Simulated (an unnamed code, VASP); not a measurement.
# HfS2 in VASP and in the unnamed code

```xyz
3
Lattice="3.5953 0.0000 0.0000 -1.7977 3.1136 0.0000 0.0000 0.0000 22.4800" Properties=species:S:1:pos:R:3 pbc="T T T"
S     0.0000    2.0758    7.5857
S     1.7977    1.0379   10.5201
Hf    0.0000    0.0000    9.0492
```

Alike in both runs: task single point; functional PBE; k mesh 12 × 12 × 1; occupations gaussian, width 0.04 eV; no spin polarisation.

|  | VASP | unnamed code |
| --- | --- | --- |
| version | VASP 6.6.1 | unnamed code |
| potentials or method | VASP PAW PBE potentials, release 64 (S, Hf_pv), cutoff 400 eV | scalar-relativistic, plane waves, PAW |
| valence electrons in the cell | 22 | 38 |

VASP gave:

```
gap on the k mesh at the Fermi level (eV) : 1.14
least direct gap on the mesh (eV)         : 2.07
rms of the force components (eV/Å)        : 0.028
```

Task: Which values does the unnamed code return?

Result: gap on the k mesh at the Fermi level (eV): 1.12; least direct gap on the mesh (eV): 2.04; rms of the force components (eV/Å): 0.039.

With one functional, cell and mesh, what is left measures potentials, basis and numerics. VASP's potentials hold 22 valence electrons a cell and the unnamed code's 38, so a difference there can come from the potentials and not from the codes. The unnamed code's warnings: xc potential rough in thin density.

Neither program's run includes spin-orbit coupling.

Cost of the runs:

- unnamed code: 14 s of wall time on 2 threads of an Intel Xeon Platinum 8259CL (Skylake/Cascade Lake), started by `dft run input.yaml --threads 2 --pin off --max-ram 5120MiB --backend cpu --events-out ev --progress --plain --runs-dir out`.

Each run was timed once on a host shared with other jobs, which can slow it. A time includes anything else that the run computed. The unnamed code was a development build.
